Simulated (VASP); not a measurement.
# SiC (F-43m) in VASP: further runs

Runs on SiC. Level: LDA. Tasks: single point.

All numbers are computed with VASP 6.6.1; they aren't measurements. Logs are shortened: lines on timing, memory, paths and dates and some standing lists are left out, and cuts for length are marked.

## (1) The cell of the first run

Symmetry: F-43m, No. 216, cubic system. Conventional cell: a = 4.286 Å, b = 4.286 Å, c = 4.286 Å, α = 90.00°, β = 90.00°, γ = 90.00°. Within 2.5 Å of Si (site symmetry -43m) lie 4 C at 1.86 Å. C (site symmetry -43m) has 4 Si at 1.86 Å within 2.5 Å.

## (2) Single point, LDA

Input file INCAR:

```
ALGO = Normal
EDIFF = 1E-6
ENCUT = 600
GGA_COMPAT = F
ISIF = 2
ISMEAR = 0
LASPH = T
LCHARG = F
LREAL = F
LWAVE = F
NBANDS = 11
NELM = 120
PREC = Accurate
SIGMA = 0.01
```

Input file KPOINTS:

```
k-points
0
Gamma
  10 10 10
```

Input file POSCAR:

```
SiC
1.0
    0.0000000000      2.1428393703      2.1428393703
    2.1428393703      0.0000000000      2.1428393703
    2.1428393703      2.1428393703      0.0000000000
Si C
1 1
Direct
    0.0000000000      0.0000000000      0.0000000000
    0.2500000000      0.2500000000      0.2500000000
```

Potentials or basis: VASP PAW LDA potentials, release 64 (Si, C).

Started as:

```sh
cat potpaw_LDA.64/Si/POTCAR potpaw_LDA.64/C/POTCAR > POTCAR
mpirun -np 1 vasp_std > vasp.out
```

OUTCAR:

```text
EDIFF = 1E-6
   ENCUT = 600
   ISIF = 2
   ISMEAR = 0
   LASPH = T
   LREAL = F
   NELM = 120
   PREC = Accurate

 ion  position               nearest neighbor table
   1  0.000  0.000  0.000-   2 1.86   2 1.86   2 1.86   2 1.86
   2  0.250  0.250  0.250-   1 1.86   1 1.86   1 1.86   1 1.86

  LATTYP: Found a face centered cubic cell.
 ALAT       =     4.2856787406

  Lattice vectors:

 A1 = (   0.0000000000,   2.1428393703,   2.1428393703)
 A2 = (   2.1428393703,   0.0000000000,   2.1428393703)
 A3 = (   2.1428393703,   2.1428393703,   0.0000000000)

Analysis of symmetry for initial positions (statically):
=====================================================================
 Subroutine PRICEL returns:
 Original cell was already a primitive cell.

 Routine SETGRP: Setting up the symmetry group for a
 face centered cubic supercell.

 Subroutine GETGRP returns: Found 24 space group operations
 (whereof 24 operations were pure point group operations)
 out of a pool of 48 trial point group operations.

The static configuration has the point symmetry T_d .

Analysis of symmetry for dynamics (positions and initial velocities):
=====================================================================
 Subroutine PRICEL returns:
 Original cell was already a primitive cell.

 Routine SETGRP: Setting up the symmetry group for a
 face centered cubic supercell.

 Subroutine GETGRP returns: Found 24 space group operations
 (whereof 24 operations were pure point group operations)
 out of a pool of 48 trial point group operations.

The dynamic configuration has the point symmetry T_d .

 Subroutine INISYM returns: Found 24 space group operations
 (whereof 24 operations are pure point group operations),
 and found     1 'primitive' translations

----------------------------------------------------------------------------------------

                                     Primitive cell

  volume of cell :      19.6788

  direct lattice vectors                    reciprocal lattice vectors
     0.000000000  2.142839370  2.142839370    -0.233335269  0.233335269  0.233335269
     2.142839370  0.000000000  2.142839370     0.233335269 -0.233335269  0.233335269
     2.142839370  2.142839370  0.000000000     0.233335269  0.233335269 -0.233335269

  length of vectors
     3.030432499  3.030432499  3.030432499     0.404148540  0.404148540  0.404148540

  position of ions in fractional coordinates (direct lattice)
     0.000000000  0.000000000  0.000000000
     0.250000000  0.250000000  0.250000000

  ion indices of the primitive-cell ions
   primitive index   ion index
                 1           1
                 2           2

----------------------------------------------------------------------------------------

 KPOINTS: k-points

Automatic generation of k-mesh.
 Grid dimensions read from file:
 generate k-points for:   10   10   10

 Generating k-lattice:

  Cartesian coordinates                     Fractional coordinates (reciprocal lattice)
    -0.023333527  0.023333527  0.023333527     0.100000000  0.000000000  0.000000000
     0.023333527 -0.023333527  0.023333527     0.000000000  0.100000000  0.000000000
     0.023333527  0.023333527 -0.023333527     0.000000000  0.000000000  0.100000000

  Length of vectors
     0.040414854  0.040414854  0.040414854

  Shift w.r.t. Gamma in fractional coordinates (k-lattice)
     0.000000000  0.000000000  0.000000000

 Subroutine IBZKPT returns following result:
 ===========================================

 Found     47 irreducible k-points:

 Following reciprocal coordinates:
            Coordinates               Weight
  0.000000  0.000000  0.000000      1.000000
  0.100000  0.000000  0.000000      8.000000
  0.200000  0.000000  0.000000      8.000000
  0.300000  0.000000  0.000000      8.000000
  0.400000  0.000000  0.000000      8.000000
  0.500000  0.000000  0.000000      4.000000
[... 16 lines left out ...]
  0.300000  0.300000  0.000000      6.000000
  0.400000  0.300000  0.000000     24.000000
 [... further k-points ...]
   k-points           NKPTS =     47   k-points in BZ     NKDIM =     47   number of bands    NBANDS=     11
   number of dos      NEDOS =    301   number of ions     NIONS =      2
   total plane-waves  NPLWV =  13824
   dimension x,y,z NGX =    24 NGY =   24 NGZ =   24
   dimension x,y,z NGXF=    48 NGYF=   48 NGZF=   48
   ions per type =               1   1
   NGX,Y,Z   is equivalent  to a cutoff of  13.17, 13.17, 13.17 a.u.
   NGXF,Y,Z  is equivalent  to a cutoff of  26.33, 26.33, 26.33 a.u.
 SYSTEM =  unknown system
   PREC   = accura    normal or accurate (medium, high low for compatibility)
   ISTART =      0    job   : 0-new  1-cont  2-samecut
   ICHARG =      2    charge: 1-file 2-atom 10-const
   ISPIN  =      1    spin polarized calculation?
   LNONCOLLINEAR =      F non collinear calculations
   LSORBIT =      F    spin-orbit coupling
   LASPH  =      T    aspherical Exc in radial PAW
   ENCUT  =  600.0 eV  44.10 Ry    6.64 a.u.   6.05  6.05  6.05*2*pi/ulx,y,z
   NELM   =    120;   NELMIN=  2; NELMDL= -5     # of ELM steps
   EDIFF  = 0.1E-05   stopping-criterion for ELM
   LREAL  =      F    real-space projection
   EDIFFG = 0.1E-04   stopping-criterion for IOM
   NSW    =      0    number of steps for IOM
   IBRION =     -1    ionic relax: 0-MD 1-quasi-New 2-CG
   NFREE  =      0    steps in history (QN), initial steepest desc. (CG)
   ISIF   =      2    stress and relaxation
   ISYM   =      2    0-nonsym 1-usesym 2-fastsym
   POTIM  = 0.5000    time-step for ionic-motion
   TEBEG  =    0.0;   TEEND  =   0.0 temperature during run
   PSTRESS=    0.0 pullay stress
   NELECT =       8.0000    total number of electrons
   NUPDOWN=      -1.0000    fix difference up-down
   EMIN   =  10.00;   EMAX   =-10.00  energy-range for DOS
   EFERMI =   0.00;   METHOD = LEGACY
   ISMEAR =     0;   SIGMA  =   0.01  broadening in eV -4-tet -1-fermi 0-gaus
   EFERMI_NEDOS =   21; number of points for ismear=-14 and -15
   IALGO  =     38    algorithm
   IMIX   =      4    mixing-type and parameters
     AMIX     =   0.40;   BMIX     =  1.00
     AMIX_MAG =   1.60;   BMIX_MAG =  1.00
  volume/ion in A,a.u.               =       9.84        66.40
  Fermi-wavevector in a.u.,A,eV,Ry     =   1.212752  2.291768 20.010994  1.470767
  Thomas-Fermi vector in A             =   2.348226
   LORBIT       =      0    0 simple, 1 ext, 2 COOP (PROOUT), +10 PAW based schemes
   GGA     = CA    functional components
   LHFCALC =     F    Hartree Fock is set to
   AEXX    =    0.0000 exact exchange contribution
   IVDW    =     0    specifies the selected vdW correction
   LEPSILON=     F    determine dielectric tensor
   LRPA    =     F    only Hartree local field effects (RPA)
 non-spin polarized calculation
 Gauss-broadening in eV      SIGMA  =   0.01
  energy-cutoff  :      600.00
  volume of cell :       19.68
 maximum number of plane-waves:       666
   NGX = 13   NGY = 13   NGZ = 13

 number of electron       7.9999999 magnetization

 Free energy of the ion-electron system (eV)
  ---------------------------------------------------
  ext. energy  EPLUGINS =         0.00000000
  ---------------------------------------------------
  free energy    TOTEN  =       -16.62941026 eV

  energy without entropy =      -16.62941026  energy(sigma->0) =      -16.62941026

 E-fermi :   8.7808     XC(G=0): -11.7716

 val. band max:        8.6418053154   @ k =   0.0000   0.0000   0.0000
 cond. band min:       9.9026866739   @ k =   0.5000   0.5000   0.0000
 fundamental gap:      1.2608813585
 Fermi energy:         8.7807612465

 k-point     1 :       0.0000    0.0000    0.0000
  band No.  band energies     occupation
      1      -7.0713      2.00000
      2       8.6418      2.00000
      3       8.6418      2.00000
      4       8.6418      2.00000
      5      15.5284      0.00000
      6      16.1872      0.00000
      7      16.1872      0.00000
      8      16.1872      0.00000
      9      23.3972      0.00000
     10      23.3972      0.00000
     11      25.6049      0.00000

 k-point     2 :       0.1000    0.0000    0.0000
  band No.  band energies     occupation
      1      -6.8675      2.00000
      2       7.6361      2.00000
      3       8.5062      2.00000
      4       8.5062      2.00000
      5      15.6345      0.00000
      6      16.4365      0.00000
      7      16.4365      0.00000
      8      16.5862      0.00000
      9      22.3941      0.00000
     10      22.3941      0.00000
     11      25.1522      0.00000

 k-point     3 :       0.2000    0.0000    0.0000
  band No.  band energies     occupation
      1      -6.2639      2.00000
      2       5.4796      2.00000
      3       8.1952      2.00000
      4       8.1952      2.00000
      5      15.2487      0.00000
      6      16.7844      0.00000
      7      16.7844      0.00000
      8      17.8233      0.00000
      9      21.7100      0.00000
     10      21.7100      0.00000
     11      24.2734      0.00000

 k-point     4 :       0.3000    0.0000    0.0000
  band No.  band energies     occupation
      1      -5.2932      2.00000
      2       3.0935      2.00000
      3       7.8754      2.00000
      4       7.8754      2.00000
      5      14.8396      0.00000
      6      16.5863      0.00000
      7      16.5863      0.00000
      8      18.6878      0.00000
      9      22.5952      0.00000
     10      22.5952      0.00000
     11      24.0874      0.00000
[... 239 lines left out ...]
 k-point    22 :      -0.2000    0.2000    0.0000
  band No.  band energies     occupation
      1      -4.9687      2.00000
      2       3.8017      2.00000
      3       5.3107      2.00000
      4       7.9934      2.00000
      5      15.3532      0.00000
      6      17.0146      0.00000
      7      17.2334      0.00000
      8      18.1277      0.00000
      9      20.3058      0.00000
     10      24.3743      0.00000
     11      28.2335      0.00000

 k-point    23 :       0.3000    0.3000    0.0000
  band No.  band energies     occupation
      1      -4.6936      2.00000
      2       4.3223      2.00000
      3       6.2011      2.00000
      4       6.2011      2.00000
      5      11.8174      0.00000
      6      14.3311      0.00000
      7      20.5176      0.00000
      8      20.5176      0.00000
      9      21.5420      0.00000
     10      26.0541      0.00000
     11      30.7781      0.00000

 k-point    24 :       0.4000    0.3000    0.0000
  band No.  band energies     occupation
      1      -3.7753      2.00000
      2       3.0507      2.00000
      3       5.3767      2.00000
      4       5.9313      2.00000
      5      11.4840      0.00000
      6      14.3550      0.00000
      7      20.6718      0.00000
      8      20.8986      0.00000
      9      22.8278      0.00000
     10      27.0712      0.00000
     11      30.5273      0.00000

 [... further k-points ...]

------------------------ aborting loop because EDIFF is reached ----------------------------------------

  FORCE on cell =-STRESS in cart. coord.  units (eV):
  Direction    XX          YY          ZZ          XY          YZ          ZX
  --------------------------------------------------------------------------------------
  -------------------------------------------------------------------------------------
  Total        0.9345835      0.9345835      0.9345835      0.0000000      0.0000000     -0.0000000
  in kB       76.0903960     76.0903960     76.0903960      0.0000000      0.0000000     -0.0000000
  external PRESSURE =      76.0903960 kB  Pullay stress =       0.0000000 kB

 VOLUME and BASIS-vectors are now :
 -----------------------------------------------------------------------------
  energy-cutoff  :      600.00
  volume of cell :       19.68
      direct lattice vectors                 reciprocal lattice vectors
     0.000000000  2.142839370  2.142839370    -0.233335269  0.233335269  0.233335269
     2.142839370  0.000000000  2.142839370     0.233335269 -0.233335269  0.233335269
     2.142839370  2.142839370  0.000000000     0.233335269  0.233335269 -0.233335269

 POSITION                                       TOTAL-FORCE (eV/Angst)
 -----------------------------------------------------------------------------------
      0.00000      0.00000      0.00000        -0.000000     -0.000000     -0.000000
      1.07142      1.07142      1.07142         0.000000      0.000000      0.000000
 -----------------------------------------------------------------------------------
    total drift:                                0.000000      0.000000      0.000000

  FREE ENERGIE OF THE ION-ELECTRON SYSTEM (eV)
  ---------------------------------------------------
  free  energy   TOTEN  =       -16.6294102589 eV

  energy  without entropy=      -16.6294102589  energy(sigma->0) =      -16.62941026
```

Wall time 5.9 s (1 thread of Intel Xeon 8481C, shared host); peak memory 0.13 GiB.

What came out:

```
Free energy            : -16.6294 eV
Pressure               : 7.6 GPa
Band gap on the k mesh : 1.26 eV (least direct gap 4.55 eV)
```

Levels at points of the mesh, in eV from the valence-band top:
| k point | band 1 | band 2 | band 3 | band 4 | band 5 | band 6 | band 7 | band 8 | band 9 |
| --- | --- | --- | --- | --- | --- | --- | --- | --- | --- |
| (0.00, 0.00, 0.00) | -15.71 | 0.00 | 0.00 | 0.00 | 6.89 | 7.55 | 7.55 | 7.55 | 14.76 |
| (0.50, 0.00, 0.00) | -11.90 | -8.84 | -1.06 | -1.06 | 5.85 | 7.33 | 7.33 | 10.20 | 16.56 |
| (0.50, 0.50, 0.00) | -10.37 | -7.97 | -3.29 | -3.29 | 1.26 | 4.37 | 14.41 | 14.41 | 15.23 |

Caveat: the cell stands under pressure. A k mesh can miss the band edges.

## (3) Single point, LDA

Input file INCAR:

```
SYSTEM = SiC
ALGO = Normal
EDIFF = 1E-6
ENCUT = 600
GGA_COMPAT = .False.
ISIF = 2
ISMEAR = 0
LASPH = .True.
LCHARG = .False.
LREAL = .False.
LWAVE = .False.
NBANDS = 11
NELM = 120
PREC = Accurate
SIGMA = 0.01
```

Input file KPOINTS:

```
k-points
0
Gamma
  10 10 10
  0 0 0
```

POSCAR is that of step 2.

Potentials or basis: VASP PAW LDA potentials, release 64 (Si, C).

Started as:

```sh
cat potpaw_LDA.64/Si/POTCAR potpaw_LDA.64/C/POTCAR > POTCAR
mpirun -np 1 vasp_std > vasp.out
```

It took 5.1 s on 1 thread of Intel Xeon 8481C, shared host; peak memory 0.13 GiB.

It converged, with:

- Free energy: -16.6294 eV
- Pressure: 7.6 GPa
- Band gap on the k mesh: 1.26 eV (least direct gap 4.55 eV)

Levels at points of the mesh, in eV from the valence-band top:
| k point | band 1 | band 2 | band 3 | band 4 | band 5 | band 6 | band 7 | band 8 | band 9 |
| --- | --- | --- | --- | --- | --- | --- | --- | --- | --- |
| (0.00, 0.00, 0.00) | -15.71 | 0.00 | 0.00 | 0.00 | 6.89 | 7.55 | 7.55 | 7.55 | 14.76 |
| (0.50, 0.00, 0.00) | -11.90 | -8.84 | -1.06 | -1.06 | 5.85 | 7.33 | 7.33 | 10.20 | 16.56 |
| (0.50, 0.50, 0.00) | -10.37 | -7.97 | -3.29 | -3.29 | 1.26 | 4.37 | 14.41 | 14.41 | 15.23 |

Caveat: the cell stands under pressure.
